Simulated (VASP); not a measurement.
# TaTe in VASP: settings compared, part 2 of 2

VASP 6.6.1. Earlier steps stand in the parts before.

## 3. Single point, PBE (atoms moved at random)

The input, INCAR:

```
PREC = Accurate ; ENCUT = 500
EDIFF = 1E-6 ; ISMEAR = -1
SIGMA = 0.05 ; LREAL = False
LASPH = True ; NELM = 120
ALGO = Normal ; ISIF = 2
LWAVE = False ; LCHARG = False
GGA = PE ; NBANDS = 16
GGA_COMPAT = False
```

The input, KPOINTS:

```
Automatic mesh
0
Gamma
  8 8 8
```

The input, POSCAR:

```
TaTe
1.0
    3.4200900000      0.0000000000      0.0000000000
    0.0000000000      3.4200900000      0.0000000000
    0.0000000000      0.0000000000      3.4200900000
Ta Te
1 1
Direct
    0.4990370000      0.5021210000      0.5072040000
    0.0175470000     -0.0016700000     -0.0019000000
```

Potentials or basis: VASP PAW PBE potentials, release 64 (Ta_pv, Te).

Started as:

```sh
cat potpaw_PBE.64/Ta_pv/POTCAR potpaw_PBE.64/Te/POTCAR > POTCAR
mpirun -np 1 vasp_std > vasp.out
```

It took 1.8 min on 1 thread of Intel Xeon 6975P-C, shared host; peak memory 0.29 GiB.

It converged, with:

| Quantity | Value |
| --- | --- |
| Free energy | -14.5283 eV |
| Pressure | 0.4 GPa |
| Largest force | 0.301 eV/Å |

Forces on the atoms (eV/Å):
```
Ta   0.265 -0.054 -0.130
Te  -0.265  0.054  0.130
```

Stress tensor (GPa, compression positive):
```
 0.35 -0.13 -0.32
-0.13  0.45  0.07
-0.32  0.07  0.43
```

Levels at points of the mesh, in eV from the Fermi level:
```
           k point  band 7  band 8  band 9  band 10  band 11  band 12
(0.00, 0.00, 0.00)   -1.47   -1.45   -1.39     1.39     1.41     1.41
(0.50, 0.00, 0.00)   -2.96   -2.00    1.58     2.72     4.36     4.97
(0.00, 0.50, 0.00)   -2.95   -2.00    1.58     2.71     4.22     4.85
(0.00, 0.00, 0.50)   -2.95   -2.00    1.58     2.71     4.24     4.90
(0.50, 0.50, 0.00)   -3.40   -0.37   -0.26     0.58     1.47     3.11
(0.00, 0.50, 0.50)   -3.40   -0.29   -0.26     0.46     1.54     3.11
(0.50, 0.00, 0.50)   -3.39   -0.39   -0.26     0.61     1.46     3.11
(0.50, 0.50, 0.50)   -6.68    1.48    1.49     1.50     3.25     3.25
```

Caveat: the cell differs from its parent crystal (atoms moved at random); spin-orbit coupling is left out, which moves the levels of the heavy elements.

## 4. Single point, PBE+U

This run uses another cell than the first one, of 20.00 Å³/atom, 0.962 times its volume.

The input, INCAR:

```
SYSTEM = TaTe
  PREC = Accurate
  ENCUT = 520
  EDIFF = 1E-6
  ISMEAR = -1
  SIGMA = 0.05
  LREAL = .False.
  LASPH = .True.
  NELM = 150
  ALGO = Normal
  ISIF = 2
  LWAVE = .False.
  LCHARG = .True.
  LMAXMIX = 4
  LDAU = .True.
  LDAUTYPE = 2
  LDAUL = 2 -1
  LDAUU = 1 0
  LDAUJ = 0 0
  LDAUPRINT = 1
  GGA = PE
  LELF = .True.
  LVHAR = .True.
  NBANDS = 16
```

The input, KPOINTS:

```
regular mesh
0
Gamma
  8 8 8
  0 0 0
```

The input, POSCAR:

```
TaTe
1.0
    3.4200900000      0.0000000000      0.0000000000
    0.0000000000      3.4200900000      0.0000000000
    0.0000000000      0.0000000000      3.4200900000
Ta Te
1 1
Direct
    0.5000000000      0.5000000000      0.5000000000
    0.0000000000      0.0000000000      0.0000000000
```

Started as:

```sh
cat potpaw_PBE.64/Ta_pv/POTCAR potpaw_PBE.64/Te/POTCAR > POTCAR
mpirun -np 1 vasp_std > vasp.out
```

It took 35 s on 1 thread of AMD EPYC 7R13, shared host; peak memory 0.14 GiB.

Results (log left out):

```yaml
Free_energy: -13.6331 eV
Pressure: 1.5 GPa
```

Levels at points of the mesh, in eV from the Fermi level:
```csv
k point,band 6,band 7,band 8,band 9,band 10,band 11,band 12,band 13
"(0.00, 0.00, 0.00)",-2.85,-1.52,-1.52,-1.52,1.44,1.44,1.44,1.97
"(0.50, 0.00, 0.00)",-2.97,-2.97,-2.02,1.63,2.70,4.33,4.95,5.26
"(0.50, 0.50, 0.00)",-5.97,-3.48,-0.24,-0.24,0.44,1.48,3.11,3.46
"(0.50, 0.50, 0.50)",-6.72,-6.72,1.39,1.39,1.39,3.25,3.25,4.39
```

Eigenvalues of the final occupation matrices:
```
    site  spin  trace               eigenvalues
site 1 d     1   1.19  0.21 0.21 0.21 0.28 0.28
site 1 d     2   1.19  0.21 0.21 0.21 0.28 0.28
```

Caveat: spin-orbit coupling is left out, which moves the levels of the heavy elements; U without spin polarisation on a metal has little footing; the U is typed as a test and isn't derived for this compound.

## 5. Single point, PBE+U

This run uses another cell than the first one, of 20.00 Å³/atom, 0.962 times its volume.

The input, INCAR:

```
PREC = Accurate
ENCUT = 520
EDIFF = 1E-7
ISMEAR = -1
SIGMA = 0.05
LREAL = F
LASPH = T
NELM = 150
ALGO = Normal
ISIF = 2
LWAVE = F
LCHARG = F
LMAXMIX = 4
LDAU = T
LDAUTYPE = 2
LDAUL = 2 -1
LDAUU = 3 0
LDAUJ = 0 0
LDAUPRINT = 1
GGA = PE
NBANDS = 16
```

The input, KPOINTS:

```
Automatic mesh
0
Gamma
  8 8 8
```

POSCAR is that of step 4.

Started as:

```sh
cat potpaw_PBE.64/Ta_pv/POTCAR potpaw_PBE.64/Te/POTCAR > POTCAR
mpirun -np 1 vasp_std > vasp.out
```

Run time: 39 s. Hardware: 1 thread of AMD EPYC 7R13, shared host; peak memory 0.14 GiB.

The run converged. Its results:

- Free energy: -11.8624 eV
- Pressure: 4.2 GPa

Levels at points of the mesh, in eV from the Fermi level:
| k point | band 5 | band 6 | band 7 | band 8 | band 9 | band 10 | band 11 | band 12 |
| --- | --- | --- | --- | --- | --- | --- | --- | --- |
| (0.00, 0.00, 0.00) | -2.93 | -2.93 | -1.66 | -1.66 | -1.66 | 1.55 | 1.55 | 1.55 |
| (0.50, 0.00, 0.00) | -8.86 | -2.99 | -2.99 | -2.09 | 1.75 | 2.65 | 4.19 | 4.75 |
| (0.50, 0.50, 0.00) | -6.13 | -6.13 | -3.65 | -0.17 | -0.17 | 0.33 | 1.53 | 3.08 |
| (0.50, 0.50, 0.50) | -6.78 | -6.78 | -6.78 | 1.17 | 1.17 | 1.17 | 3.22 | 3.22 |

Eigenvalues of the final occupation matrices:
| site | spin | trace | eigenvalues |
| --- | --- | --- | --- |
| site 1 d | 1 | 1.14 | 0.19 0.19 0.19 0.28 0.28 |
| site 1 d | 2 | 1.14 | 0.19 0.19 0.19 0.28 0.28 |

Caveat: spin-orbit coupling is left out, which moves the levels of the heavy elements; U without spin polarisation on a metal has little footing; the U is typed as a test and isn't derived for this compound.

## 6. Single point, PBE+U

This run uses another cell than the first one, of 20.00 Å³/atom, 0.962 times its volume.

The input, INCAR:

```
PREC = Accurate
ENCUT = 520
EDIFF = 1E-7
ISMEAR = -1
SIGMA = 0.05
LREAL = False
LASPH = True
NELM = 150
ALGO = Normal
ISIF = 2
LWAVE = False
LCHARG = False
LMAXMIX = 4
LDAU = True
LDAUTYPE = 2
LDAUL = 2 -1
LDAUU = 4 0
LDAUJ = 0 0
LDAUPRINT = 1
GGA = PE
NBANDS = 16
```

KPOINTS is that of step 5.

POSCAR is that of step 5.

Potentials or basis: VASP PAW PBE potentials, release 64 (Ta_pv, Te).

Started as:

```sh
cat potpaw_PBE.64/Ta_pv/POTCAR potpaw_PBE.64/Te/POTCAR > POTCAR
mpirun -np 1 vasp_std > vasp.out
```

Run time: 42 s. Hardware: 1 thread of AMD EPYC 7R13, shared host; peak memory 0.14 GiB.

It converged, with:

```
Free energy : -10.9997 eV
Pressure    : 5.7 GPa
```

Levels at points of the mesh, in eV from the Fermi level:
| k point | band 4 | band 5 | band 6 | band 7 | band 8 | band 9 | band 10 | band 11 | band 12 | band 13 |
| --- | --- | --- | --- | --- | --- | --- | --- | --- | --- | --- |
| (0.00, 0.00, 0.00) | -15.14 | -2.97 | -2.97 | -1.73 | -1.73 | -1.73 | 1.62 | 1.62 | 1.62 | 1.64 |
| (0.50, 0.00, 0.00) | -13.14 | -8.95 | -2.99 | -2.99 | -2.13 | 1.82 | 2.62 | 4.11 | 4.65 | 5.31 |
| (0.50, 0.50, 0.00) | -12.43 | -6.21 | -6.21 | -3.74 | -0.13 | -0.13 | 0.27 | 1.57 | 3.05 | 3.26 |
| (0.50, 0.50, 0.50) | -10.62 | -6.81 | -6.81 | -6.81 | 1.05 | 1.05 | 1.05 | 3.19 | 3.19 | 3.94 |

Eigenvalues of the final occupation matrices:
| site | spin | trace | eigenvalues |
| --- | --- | --- | --- |
| site 1 d | 1 | 1.11 | 0.19 0.19 0.19 0.28 0.28 |
| site 1 d | 2 | 1.11 | 0.19 0.19 0.19 0.28 0.28 |

Caveat: spin-orbit coupling is left out, which moves the levels of the heavy elements; U without spin polarisation on a metal has little footing; the U is typed as a test and isn't derived for this compound.

## 7. Summary

```csv
level,U,cell,cutoff (eV),gap on the mesh (eV),pressure (GPa)
PBE,-,"a = 3.465 Å, 2 atoms",500,none,-5.1
PBE,-,"a = 3.420 Å, 2 atoms",500,none,0.4
PBE+U,Ta d U = 1.0 eV,"a = 3.420 Å, 2 atoms",520,none,1.5
PBE+U,Ta d U = 3.0 eV,"a = 3.420 Å, 2 atoms",520,none,4.2
PBE+U,Ta d U = 4.0 eV,"a = 3.420 Å, 2 atoms",520,none,5.7
```

Alike in all rows: task single point; potentials or basis VASP PAW PBE potentials, release 64 (Ta_pv, Te); no spin polarisation; k mesh 8 × 8 × 8; smearing fermi-dirac 0.05 eV.

Caveats: spin-orbit coupling is left out, which moves the levels of the heavy elements; U without spin polarisation on a metal has little footing (some runs); the U is typed as a test and isn't derived for this compound (some runs).

Total energies depend on the potentials used, so only differences within one code and one set of settings carry meaning.
